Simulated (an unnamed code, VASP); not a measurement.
## One calculation of HfO2, two programs

```
CELL_PARAMETERS angstrom
-2.54881 -2.54881 0.00000
2.54881 -2.54881 0.00000
-0.25488 -0.25488 10.19522
ATOMIC_POSITIONS crystal
Hf 0.48125 0.50000 0.18750
Hf 0.95625 0.00000 0.43750
Hf 0.43125 0.50000 0.68750
Hf 0.90625 0.00000 0.93750
O 0.49375 0.00000 0.06250
O 0.96875 0.50000 0.31250
O 0.44375 0.00000 0.56250
O 0.91875 0.50000 0.81250
O 0.46875 0.00000 0.31250
O 0.94375 0.50000 0.56250
O 0.41875 0.00000 0.81250
O 0.99375 0.50000 0.06250
```

Alike in both runs: task single point; functional PBE; k mesh 6 × 6 × 3; occupations gaussian, width 0.05 eV; no spin polarisation.

```csv
,VASP,unnamed code
version,VASP 6.6.1,unnamed code
potentials or method,"VASP PAW PBE potentials, release 64 (Hf_pv, O)","scalar-relativistic, plane waves, PAW"
plane-wave cutoff (eV),520,420
valence electrons in the cell,88,152
```

```csv
,VASP,unnamed code,unnamed code less VASP
gap on the k mesh at the Fermi level (eV),3.76,3.76,-0.008
least direct gap on the mesh (eV),3.79,3.78,-0.005
pressure (GPa),-1.5,2.1,+3.58
"traceless stress, the component that is largest in VASP (GPa)",2.93,3.01,+0.077
rms of the force components (eV/Å),0.588,0.599,+0.0107
```

Atom by atom the forces differ by 0.017 eV/Å (rms over components). VASP's potentials hold 88 valence electrons a cell and the unnamed code's 152, so a difference there can come from the potentials and not from the codes.

Spin-orbit coupling is off throughout.

How long it took:

|  | VASP | unnamed code |
| --- | --- | --- |
| wall time | not given | 19 s |
| run on | 1 core | 2 threads |
| processor | Intel Xeon Platinum 8488C (Sapphire Rapids) | Intel Xeon Platinum 8375C (Ice Lake) |
| launch command | `mpirun -np 1 vasp_std > vasp.out` | `dft run input.yaml --threads 2 --pin off --max-ram 5120MiB --backend cpu --events-out ev --progress --plain --runs-dir out` |

Each run was timed once on a host shared with other jobs, which can slow it. A run may also have computed things that aren't shown. The unnamed code was a development build. These times show the scale of the cost.
